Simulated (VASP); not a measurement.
# W3C in VASP: further runs

W3C is run at these levels: PBEsol; tasks: single point.

Program: VASP 6.6.1. These are calculated values, not measurements. Logs are shortened: lines on timing, memory, paths and dates and some standing lists are left out, and cuts for length are marked.

## (1) The cell of the first run

The cell holds a slab with vacuum, 4 atoms: a = 2.732 Å, b = 2.732 Å, c = 21.316 Å, α = 90.00°, β = 90.00°, γ = 109.47°.

## (2) Single point, PBEsol

Contents of INCAR:

```
SYSTEM = W3C
PREC = Accurate
ENCUT = 520
EDIFF = 1E-7
ISMEAR = 0
SIGMA = 0.1
LREAL = .FALSE.
LASPH = .TRUE.
NELM = 80
ALGO = Normal
ISIF = 2
LWAVE = .FALSE.
LCHARG = .FALSE.
LDIPOL = .TRUE.
IDIPOL = 3
DIPOL = 0.5 0.5 0.349
GGA = PS
NBANDS = 31
```

Contents of KPOINTS:

```
Automatic mesh
0
G
  10 10 1
  0 0 0
```

Contents of POSCAR:

```
W3C
1.0
    2.7317561349      0.0000000000      0.0000000000
   -0.9105853783      2.5755243833      0.0000000000
    0.0000000000      0.0000000000     21.3158546942
W C
3 1
Direct
    0.5000000000      0.5000000000      0.1876537468
    0.0000000000      0.0000000000      0.2888907691
    0.5000000000      0.5000000000      0.3901253228
    0.6666666667      0.6666666667      0.5275816924
```

Potentials or basis: VASP PAW PBE potentials, release 64 (W_sv, C).

On the command line:

```
$ cat potpaw_PBE.64/W_sv/POTCAR potpaw_PBE.64/C/POTCAR > POTCAR
$ mpirun -np 1 vasp_std > vasp.out
```

OUTCAR:

```text
SYSTEM = W3C
   PREC = Accurate
   ENCUT = 520
   EDIFF = 1E-7
   ISMEAR = 0
   LREAL = .FALSE.
   LASPH = .TRUE.
   NELM = 80
   ISIF = 2
   GGA = PS

 ion  position               nearest neighbor table
   1  0.500  0.500  0.188-   2 2.67   2 2.67   2 3.10   2 3.10
   2  0.000  0.000  0.289-   3 2.67   3 2.67   1 2.67   1 2.67   3 3.10   3 3.10   1 3.10   1 3.10

   3  0.500  0.500  0.390-   2 2.67   2 2.67   2 3.10   2 3.10
   4  0.667  0.667  0.528-

  LATTYP: Found a base centered orthorhombic cell.
 ALAT       =     3.1543602796
 B/A-ratio  =     1.4142135624
 C/A-ratio  =     6.7575840439

  Lattice vectors:

 A1 = (   2.7317561349,   0.0000000000,   0.0000000000)
 A2 = (  -0.9105853783,   2.5755243833,   0.0000000000)
 A3 = (   0.0000000000,   0.0000000000,  21.3158546942)

Analysis of symmetry for initial positions (statically):
=====================================================================
 Subroutine PRICEL returns:
 Original cell was already a primitive cell.

 Routine SETGRP: Setting up the symmetry group for a
 base centered orthorhombic supercell.

 Subroutine GETGRP returns: Found  2 space group operations
 (whereof  2 operations were pure point group operations)
 out of a pool of  8 trial point group operations.

The static configuration has the point symmetry C_1h.

Analysis of symmetry for dynamics (positions and initial velocities):
=====================================================================
 Subroutine PRICEL returns:
 Original cell was already a primitive cell.

 Routine SETGRP: Setting up the symmetry group for a
 base centered orthorhombic supercell.

 Subroutine GETGRP returns: Found  2 space group operations
 (whereof  2 operations were pure point group operations)
 out of a pool of  8 trial point group operations.

The dynamic configuration has the point symmetry C_1h.

 Subroutine INISYM returns: Found  2 space group operations
 (whereof  2 operations are pure point group operations),
 and found     1 'primitive' translations

----------------------------------------------------------------------------------------

                                     Primitive cell

  volume of cell :     149.9721

  direct lattice vectors                    reciprocal lattice vectors
     2.731756135  0.000000000  0.000000000     0.366064887  0.129423482  0.000000000
    -0.910585378  2.575524383  0.000000000     0.000000000  0.388270446  0.000000000
     0.000000000  0.000000000 21.315854694     0.000000000  0.000000000  0.046913437

  length of vectors
     2.731756135  2.731756135 21.315854694     0.388270446  0.388270446  0.046913437

  position of ions in fractional coordinates (direct lattice)
     0.500000000  0.500000000  0.187653747
     0.000000000  0.000000000  0.288890769
     0.500000000  0.500000000  0.390125323
     0.666666667  0.666666667  0.527581692

  ion indices of the primitive-cell ions
   primitive index   ion index
                 1           1
                 2           2
                 3           3
                 4           4

----------------------------------------------------------------------------------------

 KPOINTS: Automatic mesh

Automatic generation of k-mesh.
 Grid dimensions read from file:
 generate k-points for:   10   10    1

 Generating k-lattice:

  Cartesian coordinates                     Fractional coordinates (reciprocal lattice)
     0.036606489  0.012942348  0.000000000     0.100000000  0.000000000  0.000000000
     0.000000000  0.038827045  0.000000000     0.000000000  0.100000000  0.000000000
     0.000000000  0.000000000  0.046913437     0.000000000  0.000000000  1.000000000

  Length of vectors
     0.038827045  0.038827045  0.046913437

  Shift w.r.t. Gamma in fractional coordinates (k-lattice)
     0.000000000  0.000000000  0.000000000

 Subroutine IBZKPT returns following result:
 ===========================================

 Found     31 irreducible k-points:

 Following reciprocal coordinates:
            Coordinates               Weight
  0.000000  0.000000  0.000000      1.000000
  0.100000 -0.000000  0.000000      4.000000
  0.200000 -0.000000  0.000000      4.000000
  0.300000 -0.000000  0.000000      4.000000
  0.400000 -0.000000  0.000000      4.000000
  0.500000  0.000000  0.000000      2.000000
[... 16 lines left out ...]
  0.300000  0.300000  0.000000      2.000000
  0.400000  0.300000  0.000000      4.000000
 [... further k-points ...]
   k-points           NKPTS =     31   k-points in BZ     NKDIM =     31   number of bands    NBANDS=     31
   number of dos      NEDOS =    301   number of ions     NIONS =      4
   total plane-waves  NPLWV =  64000
   dimension x,y,z NGX =    20 NGY =   20 NGZ =  160
   dimension x,y,z NGXF=    40 NGYF=   40 NGZF=  320
   ions per type =               3   1
   NGX,Y,Z   is equivalent  to a cutoff of  12.17, 12.17, 12.48 a.u.
   NGXF,Y,Z  is equivalent  to a cutoff of  24.34, 24.34, 24.96 a.u.
 SYSTEM =  W3C
   PREC   = accura    normal or accurate (medium, high low for compatibility)
   ISTART =      0    job   : 0-new  1-cont  2-samecut
   ICHARG =      2    charge: 1-file 2-atom 10-const
   ISPIN  =      1    spin polarized calculation?
   LNONCOLLINEAR =      F non collinear calculations
   LSORBIT =      F    spin-orbit coupling
   LASPH  =      T    aspherical Exc in radial PAW
   ENCUT  =  520.0 eV  38.22 Ry    6.18 a.u.   5.08  5.08 39.63*2*pi/ulx,y,z
   NELM   =     80;   NELMIN=  2; NELMDL= -5     # of ELM steps
   EDIFF  = 0.1E-06   stopping-criterion for ELM
   LREAL  =      F    real-space projection
   EDIFFG = 0.1E-05   stopping-criterion for IOM
   NSW    =      0    number of steps for IOM
   IBRION =     -1    ionic relax: 0-MD 1-quasi-New 2-CG
   NFREE  =      0    steps in history (QN), initial steepest desc. (CG)
   ISIF   =      2    stress and relaxation
   ISYM   =      2    0-nonsym 1-usesym 2-fastsym
   POTIM  = 0.5000    time-step for ionic-motion
   TEBEG  =    0.0;   TEEND  =   0.0 temperature during run
   PSTRESS=    0.0 pullay stress
   NELECT =      46.0000    total number of electrons
   NUPDOWN=      -1.0000    fix difference up-down
   EMIN   =  10.00;   EMAX   =-10.00  energy-range for DOS
   EFERMI =   0.00;   METHOD = LEGACY
   ISMEAR =     0;   SIGMA  =   0.10  broadening in eV -4-tet -1-fermi 0-gaus
   EFERMI_NEDOS =   21; number of points for ismear=-14 and -15
   IALGO  =     38    algorithm
   IMIX   =      4    mixing-type and parameters
     AMIX     =   0.40;   BMIX     =  1.00
     AMIX_MAG =   1.60;   BMIX_MAG =  1.00
  volume/ion in A,a.u.               =      37.49       253.02
  Fermi-wavevector in a.u.,A,eV,Ry     =   1.104055  2.086361 16.584647  1.218937
  Thomas-Fermi vector in A             =   2.240522
   LORBIT       =      0    0 simple, 1 ext, 2 COOP (PROOUT), +10 PAW based schemes
   GGA     = PS    functional components
   LHFCALC =     F    Hartree Fock is set to
   AEXX    =    0.0000 exact exchange contribution
   IVDW    =     0    specifies the selected vdW correction
   LEPSILON=     F    determine dielectric tensor
   LRPA    =     F    only Hartree local field effects (RPA)
 non-spin polarized calculation
 Gauss-broadening in eV      SIGMA  =   0.10
  energy-cutoff  :      520.00
  volume of cell :      149.97
 maximum number of plane-waves:      4078
   NGX = 11   NGY = 11   NGZ = 79

 dipolmoment           0.000000      0.000000     -0.072553 electrons x Angstroem

 number of electron      46.0000009 magnetization

 dipolmoment           0.000000      0.000000      0.050450 electrons x Angstroem

 Free energy of the ion-electron system (eV)
  ---------------------------------------------------
  ext. energy  EPLUGINS =         0.00000000
  ---------------------------------------------------
  free energy    TOTEN  =       -41.90137000 eV

  energy without entropy =      -41.87780134  energy(sigma->0) =      -41.88958567

 E-fermi :   0.3845     XC(G=0):  -6.2482

 val. band max:        0.3524323397   @ k =   0.4000   0.1000   0.0000
 cond. band min:       0.3896690882   @ k =  -0.2000   0.1000   0.0000
 fundamental gap:      0.0372367485
 Fermi energy:         0.3845281191

 k-point     1 :       0.0000    0.0000    0.0000
  band No.  band energies     occupation
      1     -73.6744      2.00000
      2     -73.5767      2.00000
      3     -73.4890      2.00000
      4     -38.4463      2.00000
      5     -37.9138      2.00000
      6     -37.6277      2.00000
[... 23 lines left out ...]
     30       3.1879      0.00000
     31       3.2167      0.00000

 k-point     2 :       0.1000   -0.0000    0.0000
  band No.  band energies     occupation
      1     -73.6649      2.00000
      2     -73.5711      2.00000
      3     -73.4840      2.00000
      4     -38.4176      2.00000
      5     -37.9543      2.00000
      6     -37.6282      2.00000
[... 23 lines left out ...]
     30       2.9348      0.00000
     31       3.2872      0.00000

 k-point     3 :       0.2000   -0.0000    0.0000
  band No.  band energies     occupation
      1     -73.6395      2.00000
      2     -73.5572      2.00000
      3     -73.4708      2.00000
      4     -38.3447      2.00000
      5     -38.0893      2.00000
      6     -37.6856      2.00000
[... 23 lines left out ...]
     30       2.9616      0.00000
     31       3.3680      0.00000

 k-point     4 :       0.3000   -0.0000    0.0000
  band No.  band energies     occupation
      1     -73.6060      2.00000
      2     -73.5419      2.00000
      3     -73.4546      2.00000
      4     -38.3072      2.00000
      5     -38.2869      2.00000
      6     -37.8902      2.00000
[... 23 lines left out ...]
     30       3.2436      0.00000
     31       3.3930      0.00000

 k-point     5 :       0.4000   -0.0000    0.0000
  band No.  band energies     occupation
      1     -73.5754      2.00000
      2     -73.5328      2.00000
      3     -73.4415      2.00000
      4     -38.5043      2.00000
      5     -38.3485      2.00000
      6     -38.0753      2.00000
[... 23 lines left out ...]
     30       3.6126      0.00000
     31       3.9657      0.00000
[... 542 lines left out ...]
     30       2.5296      0.00000
     31       2.8103      0.00000

 k-point    22 :      -0.2000    0.2000    0.0000
  band No.  band energies     occupation
      1     -73.6272      2.00000
      2     -73.5368      2.00000
      3     -73.4501      2.00000
      4     -38.3302      2.00000
      5     -37.9118      2.00000
      6     -37.8037      2.00000
[... 23 lines left out ...]
     30       2.3874      0.00000
     31       2.5052      0.00000

 k-point    23 :       0.3000    0.3000    0.0000
  band No.  band energies     occupation
      1     -73.5448      2.00000
      2     -73.5123      2.00000
      3     -73.4184      2.00000
      4     -38.3202      2.00000
      5     -38.1698      2.00000
      6     -38.1207      2.00000
[... 23 lines left out ...]
     30       3.5146      0.00000
     31       3.6127      0.00000

 k-point    24 :       0.4000    0.3000    0.0000
  band No.  band energies     occupation
      1     -73.5404      2.00000
      2     -73.4928      2.00000
      3     -73.4032      2.00000
      4     -38.3763      2.00000
      5     -38.2278      2.00000
      6     -38.1720      2.00000
[... 23 lines left out ...]
     30       4.1701      0.00000
     31       4.4318      0.00000

 [... further k-points ...]

------------------------ aborting loop because EDIFF is reached ----------------------------------------

 vacuum level on the upper side and lower side of the slab       (xc-potential included)         0.621        -0.645

  FORCE on cell =-STRESS in cart. coord.  units (eV):
  Direction    XX          YY          ZZ          XY          YZ          ZX
  --------------------------------------------------------------------------------------
  -------------------------------------------------------------------------------------
  Total       -6.1696198     -6.3455765     -4.1871322     -0.2488404      0.2426226      0.1715600
  in kB      -65.9111123    -67.7908884    -44.7318551     -2.6584049      2.5919790      1.8328055
  external PRESSURE =     -59.4779519 kB  Pullay stress =       0.0000000 kB

 VOLUME and BASIS-vectors are now :
 -----------------------------------------------------------------------------
  energy-cutoff  :      520.00
  volume of cell :      149.97
      direct lattice vectors                 reciprocal lattice vectors
     2.731756135  0.000000000  0.000000000     0.366064887  0.129423482  0.000000000
    -0.910585378  2.575524383  0.000000000     0.000000000  0.388270446  0.000000000
     0.000000000  0.000000000 21.315854694     0.000000000  0.000000000  0.046913437

 POSITION                                       TOTAL-FORCE (eV/Angst)
 -----------------------------------------------------------------------------------
      0.91059      1.28776      4.00000         0.010062      0.014230      0.014218
      0.00000      0.00000      6.15795        -0.032217     -0.045562     -0.423865
      0.91059      1.28776      8.31585        -0.027592     -0.039020      2.117817
      1.21411      1.71702     11.24585         0.049747      0.070353     -1.708169
 -----------------------------------------------------------------------------------
    total drift:                                0.000005      0.000007     -0.000079

  FREE ENERGIE OF THE ION-ELECTRON SYSTEM (eV)
  ---------------------------------------------------
  free  energy   TOTEN  =       -41.9013700010 eV

  energy  without entropy=      -41.8778013436  energy(sigma->0) =      -41.88958567

 vacuum level on the upper side and lower side of the slab         6.615         5.284
```

Run time: 7.2 min. Hardware: 1 thread of Intel Xeon 8259CL, shared host; peak memory 0.31 GiB.

What came out:

| Property | Result |
| --- | --- |
| Free energy | -41.9014 eV |
| Largest force | 2.118 eV/Å |
| Band gap on the k mesh | zero (bands 23 and 24 overlap by 1.08 eV) |

Forces on the atoms (eV/Å):
```
W    0.010  0.014  0.014
W   -0.032 -0.046 -0.424
W   -0.028 -0.039  2.118
C    0.050  0.070 -1.708
```

Caveat: the PAW data sets were made with another functional, which shifts forces and pressure a little; spin-orbit coupling is left out, which moves the levels of the heavy elements.

## (3) Single point, PBEsol

Contents of INCAR:

```
PREC = Accurate
ENCUT = 520
EDIFF = 1E-7
ISMEAR = 0
SIGMA = 0.1
LREAL = False
LASPH = True
NELM = 60
ALGO = Normal
ISIF = 2
LWAVE = False
LCHARG = False
LDIPOL = True
IDIPOL = 3
DIPOL = 0.5 0.5 0.363
GGA = PS
NBANDS = 31
```

Contents of KPOINTS:

```
regular mesh
0
Gamma
  10 10 1
```

POSCAR: that of step 2 with these lines changed.

```diff
@@ -11,2 +11,2 @@
     0.5000000000      0.5000000000      0.3901253228
-    0.6666666667      0.6666666667      0.5275816924
+    0.6666666667      0.6666666667      0.5838778164
```

Potentials or basis: VASP PAW PBE potentials, release 64 (W_sv, C).

On the command line:

```
$ cat potpaw_PBE.64/W_sv/POTCAR potpaw_PBE.64/C/POTCAR > POTCAR
$ mpirun -np 1 vasp_std > vasp.out
```

Wall time 9.1 min (1 thread of Intel Xeon 8259CL, shared host); peak memory 0.31 GiB.

It converged, with:

| Property | Result |
| --- | --- |
| Free energy | -40.9813 eV |
| Largest force | 0.277 eV/Å |
| Band gap on the k mesh | zero (bands 23 and 24 overlap by 1.47 eV) |

Forces in eV/Å, atoms in the order of the input:
```
W    0.000  0.000 -0.066
W   -0.001 -0.001  0.026
W   -0.003 -0.004  0.277
C    0.004  0.005 -0.238
```

Levels at points of the mesh, in eV from the Fermi level:
```
           k point  band 21  band 22  band 23  band 24  band 25  band 26
(0.00, 0.00, 0.00)    -1.28    -1.00    -0.61    -0.30     1.05     1.86
(0.50, 0.00, 0.00)    -1.52     0.04     0.51     1.51     1.57     2.26
(0.50, 0.50, 0.00)    -0.04     0.42     0.72     0.79     1.19     1.65
```

Caveat: the PAW data sets were made with another functional, which shifts forces and pressure a little; spin-orbit coupling is left out, which moves the levels of the heavy elements.

The gap in the log of VASP goes by the Fermi energy; the results here count the filled bands.